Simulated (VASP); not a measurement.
A run of VASP 6.6.1:

Contents of INCAR:

```
SYSTEM = Mo
PREC = Accurate ; ENCUT = 500
EDIFF = 1E-6 ; ISMEAR = 1
SIGMA = 0.2 ; LREAL = .False.
LASPH = .True. ; NELM = 120
ALGO = Normal ; ISIF = 2
LWAVE = .False. ; LCHARG = .True.
GGA = PE ; LELF = .True.
LVHAR = .True. ; NBANDS = 13
GGA_COMPAT = .False.
```

The input KPOINTS:

```
Automatic mesh
0
Gamma
  18 18 18
  0 0 0
```

File POSCAR:

```
Mo
1.0
   -1.5642723509      1.5642723509      1.5642723509
    1.5642723509     -1.5642723509      1.5642723509
    1.5642723509      1.5642723509     -1.5642723509
Mo
1
Direct
    0.0000000000      0.0000000000      0.0000000000
```

Potentials or basis: VASP PAW PBE potentials, release 64 (Mo_sv).

Run with:

```console
$ cat potpaw_PBE.64/Mo_sv/POTCAR > POTCAR
$ mpirun -np 1 vasp_std > vasp.out
```

Hardware: 1 thread of Intel Xeon 8481C, with other jobs on the host.

**Question.** How long does it take, and how much memory?

**Answer.** Wall time 22 s on 1 thread of Intel Xeon 8481C (shared host), peak memory 0.15 GiB. Counts: scf iterations 11, k points 195.
